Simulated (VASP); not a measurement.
A run of VASP 6.6.1 is set up as follows.

File INCAR:

```
  PREC = Accurate
  ENCUT = 520
  EDIFF = 1E-6
  ISMEAR = 0
  SIGMA = 0.05
  LREAL = False
  LASPH = True
  NELM = 120
  ALGO = Normal
  ISIF = 2
  LWAVE = False
  LCHARG = True
  LDIPOL = True
  IDIPOL = 3
  DIPOL = 0.5 0.5 0.409
  GGA = PE
  IVDW = 12
  LELF = True
  LVHAR = True
  LVACPOTAV = True
  NBANDS = 16
  GGA_COMPAT = False
  NELMDL = -8
```

File KPOINTS:

```
Automatic mesh
0
Gamma
  9 9 1
```

POSCAR

```
AlN
1.0
    3.1210850460      0.0000000000      0.0000000000
   -1.5605425230      2.7029389372      0.0000000000
    0.0000000000      0.0000000000     17.5000000000
Al N
2 2
Direct
    0.3333333333      0.6666666667      0.2571428571
    0.3333333333      0.6666666667      0.5600000000
    0.6666666667      0.3333333333      0.2571428571
    0.6666666667      0.3333333333      0.5600000000
```

Potentials or basis: VASP PAW PBE potentials, release 64 (Al, N).

Command:

```bash
$ cat potpaw_PBE.64/Al/POTCAR potpaw_PBE.64/N/POTCAR > POTCAR
$ mpirun -np 1 vasp_std > vasp.out
```

**Question.** Predict the largest force.

**Answer.** 0.030 eV/Å.

**Question.** Estimate the band gap on the k mesh.

**Answer.** 2.60 eV (least direct gap 3.33 eV).

**Question.** Estimate the dispersion energy per atom.

**Answer.** -0.105 eV.

Forces on the atoms (eV/Å):
```
Al   0.000  0.000  0.030
Al   0.000  0.000 -0.030
N    0.000  0.000  0.005
N    0.000  0.000 -0.005
```

Cost: the PBE+D3(BJ) single point behind this (4 atoms in its input) took 56 s on one MPI rank of Intel Xeon 8481C. The host was shared with other jobs, which can slow a run.
